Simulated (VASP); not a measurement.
# KFeAs2 (I-4m2) in VASP: a series of runs, part 2 of 2

VASP 6.6.1. The steps go on from the part before.

**3. Single point, PBE, collinear spin, ferromagnetic start**

INCAR

```
SYSTEM = KFeAs2
  PREC = Accurate
  ENCUT = 520
  EDIFF = 1E-7
  ISMEAR = -1
  SIGMA = 0.05
  LREAL = .FALSE.
  LASPH = .TRUE.
  NELM = 150
  ALGO = Normal
  ISIF = 2
  LWAVE = .FALSE.
  LCHARG = .FALSE.
  ISPIN = 2
  MAGMOM = 0 0 3.8 0
  LORBIT = 11
  NUPDOWN = 3.8
  LMAXMIX = 4
  GGA = PE
  NBANDS = 26
```

KPOINTS

```
regular mesh
0
G
  8 8 8
  0 0 0
```

POSCAR

```
KFeAs2
1.0
   -1.9803680000      1.9803680000      6.3830190000
    1.9803680000     -1.9803680000      6.3830190000
    1.9803680000      1.9803680000     -6.3830190000
As Fe K
2 1 1
Direct
    0.3307380000      0.3307380000      0.0000000000
    0.6692620000      0.6692620000      0.0000000000
    0.2500000000      0.7500000000      0.5000000000
    0.0000000000      0.0000000000      0.0000000000
```

Potentials or basis: VASP PAW PBE potentials, release 64 (As, Fe, K_sv).

Command:

```
cat potpaw_PBE.64/As/POTCAR potpaw_PBE.64/Fe/POTCAR potpaw_PBE.64/K_sv/POTCAR > POTCAR
mpirun -np 1 vasp_std > vasp.out
```

OUTCAR:

```text
SYSTEM = KFeAs2
   PREC = Accurate
   ENCUT = 520
   EDIFF = 1E-7
   ISMEAR = -1
   LREAL = .FALSE.
   LASPH = .TRUE.
   NELM = 150
   ISIF = 2
   ISPIN = 2
   LORBIT = 11
   NUPDOWN = 3.8
   GGA = PE

 ion  position               nearest neighbor table
   1  0.331  0.331  0.000-   3 2.23   3 2.23
   2  0.669  0.669  0.000-   3 2.23   3 2.23
   3  0.250  0.750  0.500-   1 2.23   2 2.23   1 2.23   2 2.23
   4  0.000  0.000  0.000-

  LATTYP: Found a body centered tetragonal cell.
 ALAT       =     3.9607360000
 C/A-ratio  =     3.2231479200

  Lattice vectors:

 A1 = (  -1.9803680000,   1.9803680000,   6.3830190000)
[... 1571 lines left out ...]
    -1.980368000  1.980368000  6.383019000     0.000000000  0.252478327  0.078332839
     1.980368000 -1.980368000  6.383019000     0.252478327  0.000000000  0.078332839
     1.980368000  1.980368000 -6.383019000     0.252478327  0.252478327  0.000000000

 POSITION                                       TOTAL-FORCE (eV/Angst)
 -----------------------------------------------------------------------------------
      0.00000      0.00000      4.22221         0.000000     -0.000000      0.519402
      0.00000      0.00000      8.54382         0.000000     -0.000000     -0.519402
      1.98037      0.00000      3.19151        -0.000000      0.000000      0.000000
      0.00000      0.00000      0.00000        -0.000000      0.000000      0.000000
 -----------------------------------------------------------------------------------
    total drift:                               -0.000000      0.000000      0.000000

  FREE ENERGIE OF THE ION-ELECTRON SYSTEM (eV)
  ---------------------------------------------------
  free  energy   TOTEN  =       -18.0973172891 eV

  energy  without entropy=      -18.0747956021  energy(sigma->0) =      -18.08605645

 total charge

# of ion       s       p       d       tot
------------------------------------------
    1        1.253   1.504   0.038   2.795
    2        1.253   1.504   0.038   2.795
    3        0.498   0.583   6.295   7.376
    4        1.963   5.576   0.033   7.571
--------------------------------------------------
tot          4.967   9.166   6.403  20.536

 magnetization (x)

# of ion       s       p       d       tot
------------------------------------------
    1        0.013   0.177   0.013   0.203
    2        0.013   0.177   0.013   0.203
    3        0.044   0.106   2.397   2.546
    4        0.003   0.008   0.012   0.024
--------------------------------------------------
tot          0.073   0.467   2.435   2.975
```

OSZICAR:

```text
N       E                     dE             d eps       ncg     rms          rms(c)
DAV:   1     0.172734223384E+03    0.17273E+03   -0.10804E+04  6136   0.940E+02
DAV:   2    -0.729964958876E+01   -0.18003E+03   -0.16664E+03  6236   0.237E+02
DAV:   3    -0.201153722738E+02   -0.12816E+02   -0.12497E+02  8198   0.670E+01
DAV:   4    -0.206522611548E+02   -0.53689E+00   -0.53492E+00  9838   0.118E+01
DAV:   5    -0.206605916361E+02   -0.83305E-02   -0.83231E-02  8254   0.123E+00    0.170E+01
DAV:   6    -0.320071271371E+02   -0.11347E+02   -0.13225E+02  6844   0.980E+01    0.474E+01
DAV:   7    -0.185395015745E+02    0.13468E+02   -0.32775E+01  7440   0.623E+01    0.771E+00
DAV:   8    -0.182043049636E+02    0.33520E+00   -0.81886E+00  9478   0.203E+01    0.476E+00
DAV:   9    -0.180929453320E+02    0.11136E+00   -0.75162E-01  8762   0.843E+00    0.123E+00
DAV:  10    -0.180968503126E+02   -0.39050E-02   -0.65424E-02  9098   0.160E+00    0.554E-01
DAV:  11    -0.180970980059E+02   -0.24769E-03   -0.63155E-03  8316   0.632E-01    0.291E-01
DAV:  12    -0.180972567941E+02   -0.15879E-03   -0.10810E-03  7870   0.206E-01    0.128E-01
DAV:  13    -0.180973089551E+02   -0.52161E-04   -0.13713E-04  7528   0.541E-02    0.816E-02
DAV:  14    -0.180973182130E+02   -0.92579E-05   -0.22804E-05  6936   0.247E-02    0.483E-02
DAV:  15    -0.180973163562E+02    0.18568E-05   -0.45640E-05  8798   0.388E-02    0.104E-02
DAV:  16    -0.180973170814E+02   -0.72513E-06   -0.28307E-06  7280   0.939E-03    0.404E-03
DAV:  17    -0.180973172470E+02   -0.16558E-06   -0.19275E-07  6732   0.410E-03    0.207E-03
DAV:  18    -0.180973172891E+02   -0.42109E-07   -0.11716E-07  5834   0.193E-03
   1 F= -.18097317E+02 E0= -.18086056E+02  d E =-.225217E-01  mag=     3.8000
```

Run time: 10 min. Hardware: 1 thread of AMD EPYC 9R45 (Zen 5), shared host; peak memory 0.64 GiB.

Results:

- Free energy: -18.0973 eV
- Pressure: 4.9 GPa
- Largest force: 0.519 eV/Å
- Net moment: 3.80 μB per cell
- Site moments: As +0.20; Fe +2.55; K +0.02 μB
- Valence electrons inside the program's atomic spheres: As 2.79; Fe 7.38; K 7.57

Forces in eV/Å, atoms in the order of the input:
```
As   0.000  0.000  0.519
As   0.000  0.000 -0.519
Fe   0.000  0.000  0.000
K    0.000  0.000  0.000
```

Caveat: the stress differs along the axes, from 1 to 7 GPa; the total moment is fixed, so each spin has its own Fermi level and the state may be an excited one; a cell with one magnetic atom can't hold antiferromagnetic order, which such compounds often take.

**4. Single point, PBE, collinear spin, zero start**

INCAR

```
PREC = Accurate
ENCUT = 520
EDIFF = 1E-6
ISMEAR = -1
SIGMA = 0.05
LREAL = False
LASPH = True
NELM = 150
ALGO = Normal
ISIF = 2
LWAVE = False
LCHARG = False
ISPIN = 2
MAGMOM = 0 0 0 0
LORBIT = 11
NUPDOWN = 0.0
LMAXMIX = 4
GGA = PE
NBANDS = 26
```

KPOINTS

```
Automatic mesh
0
Gamma
  8 8 8
```

POSCAR is that of step 3.

Command:

```
cat potpaw_PBE.64/As/POTCAR potpaw_PBE.64/Fe/POTCAR potpaw_PBE.64/K_sv/POTCAR > POTCAR
mpirun -np 1 vasp_std > vasp.out
```

Wall time 18 min (1 thread of Intel Xeon Platinum 8559C (Emerald Rapids), shared host); peak memory 0.65 GiB.

The run converged. Its results:

* Free energy: -18.9409 eV
* Pressure: 0.1 GPa
* Largest force: 0.021 eV/Å
* Net moment: 0.00 μB per cell
* Valence electrons inside the program's atomic spheres: As 2.77; Fe 7.49; K 7.57

Forces in eV/Å, atoms in the order of the input:
```
As   0.000  0.000  0.021
As   0.000  0.000 -0.021
Fe   0.000  0.000  0.000
K    0.000  0.000  0.000
```

Stress tensor (GPa, compression positive):
```
 0.13  0.00  0.00
 0.00  0.13  0.00
 0.00  0.00 -0.03
```

Caveat: the total moment is fixed, so each spin has its own Fermi level.

**5. Single point, PBE, collinear spin, ferromagnetic start**

INCAR

```
SYSTEM = KFeAs2
  PREC = Accurate
  ENCUT = 520
  EDIFF = 1E-6
  ISMEAR = -1
  SIGMA = 0.05
  LREAL = .FALSE.
  LASPH = .TRUE.
  NELM = 150
  ALGO = Normal
  ISIF = 2
  LWAVE = .FALSE.
  LCHARG = .FALSE.
  ISPIN = 2
  MAGMOM = 0 0 0.8 0
  LORBIT = 11
  NUPDOWN = 0.8
  LMAXMIX = 4
  GGA = PE
  NBANDS = 26
```

KPOINTS

```
Automatic mesh
0
G
  8 8 8
  0 0 0
```

POSCAR is that of step 4.

Command:

```
cat potpaw_PBE.64/As/POTCAR potpaw_PBE.64/Fe/POTCAR potpaw_PBE.64/K_sv/POTCAR > POTCAR
mpirun -np 1 vasp_std > vasp.out
```

Wall time 17 min (1 thread of Intel Xeon Platinum 8559C (Emerald Rapids), shared host); peak memory 0.66 GiB.

The run converged. Its results:

```yaml
Free_energy: -18.9452 eV
Pressure: 0.4 GPa
Largest_force: 0.106 eV/Å
Net_moment: 0.80 μB per cell
Site_moments: As -0.02; Fe +0.82; K -0.00 μB
Valence_electrons_inside_the_program's_atomic_spheres: As 2.77; Fe 7.48; K 7.57
```

Forces on the atoms (eV/Å):
```
As   0.000  0.000  0.106
As   0.000  0.000 -0.106
Fe   0.000  0.000  0.000
K    0.000  0.000  0.000
```

Stress tensor (GPa, compression positive):
```
0.47 0.00 0.00
0.00 0.47 0.00
0.00 0.00 0.24
```

Caveat: the total moment is fixed, so each spin has its own Fermi level and the state may be an excited one; a cell with one magnetic atom can't hold antiferromagnetic order, which such compounds often take.

**6. The runs side by side**

```csv
spin,fixed moment (μB),pressure (GPa),moment (μB),largest force (eV/Å)
"collinear, ferromagnetic start",3.0,3.4,3.00,0.35
"collinear, ferromagnetic start",3.8,4.9,3.80,0.52
"collinear, zero start",0.0,0.1,0.00,0.02
"collinear, ferromagnetic start",0.8,0.4,0.80,0.11
```

Alike in all rows: task single point; level PBE; potentials or basis VASP PAW PBE potentials, release 64 (As, Fe, K_sv); cell as given; k mesh 8 × 8 × 8; cutoff (eV) 520; smearing fermi-dirac 0.05 eV.

Caveats: the total moment is fixed, so each spin has its own Fermi level and the state may be an excited one (at least some runs); a cell with one magnetic atom can't hold antiferromagnetic order, which such compounds often take (at least some runs); the cell stands under pressure (at least some runs); the stress differs along the axes, from 1 to 7 GPa (at least some runs); the total moment is fixed, so each spin has its own Fermi level (at least some runs).

Total energies depend on the potentials used, so only differences within one code and one set of settings carry meaning.
